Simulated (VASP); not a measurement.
Write the native input for VASP 6.6.1 that does the following.

```yaml
Task: single point
Functional: PBE
Dispersion: D3(BJ)
Potentials_or_basis: VASP PAW PBE potentials, release 64 (Cu)
Cutoff: 600 eV
k_mesh: 18 × 18 × 3
Occupations: gaussian, width 0.1 eV
Spin: no spin polarisation
Dipole_correction: no
Further_INCAR_settings: ALGO = Normal; EDIFF = 1e-06; NBANDS = 54
```

The structure of Cu lies in POSCAR:

```
Cu
1.0
    2.5672503954      0.0000000000      0.0000000000
   -1.2836251977      2.2233040603      0.0000000000
    0.0000000000      0.0000000000     16.7671842528
Cu
8
Direct
    0.0000000000      0.0000000000     -0.0001414010
    0.3333333333      0.6666666667      0.1249472935
    0.0000000000      0.0000000000      0.2499209799
    0.6666666667      0.3333333333      0.3748322138
    0.0000000000      0.0000000000      0.5001677862
    0.6666666667      0.3333333333      0.6250790201
    0.3333333333      0.6666666667      0.7500527065
    0.6666666667      0.3333333333      0.8751414010
```

One way to write it, as run:

INCAR

```
PREC = Accurate
ENCUT = 600
EDIFF = 1E-6
ISMEAR = 0
SIGMA = 0.1
LREAL = False
LASPH = True
NELM = 120
ALGO = Normal
ISIF = 2
LWAVE = False
LCHARG = True
GGA = PE
IVDW = 12
LELF = True
LVHAR = True
NBANDS = 54
GGA_COMPAT = False
```

KPOINTS

```
regular mesh
0
Gamma
  18 18 3
```

Potentials or basis: VASP PAW PBE potentials, release 64 (Cu).

Run with:

```bash
$ cat potpaw_PBE.64/Cu/POTCAR > POTCAR
$ mpirun -np 1 vasp_std > vasp.out
```

It gave:

The pressure is -7.6 GPa, the band gap on the k mesh is zero (bands 44 and 45 overlap by 5.15 eV) and the dispersion energy per atom is -0.575 eV.

Caveat: the cell stands under tension.

Run time: 14 min on 1 thread of Oxide Virtual Turin-like Processor, on a shared host, peak memory 0.53 GiB.
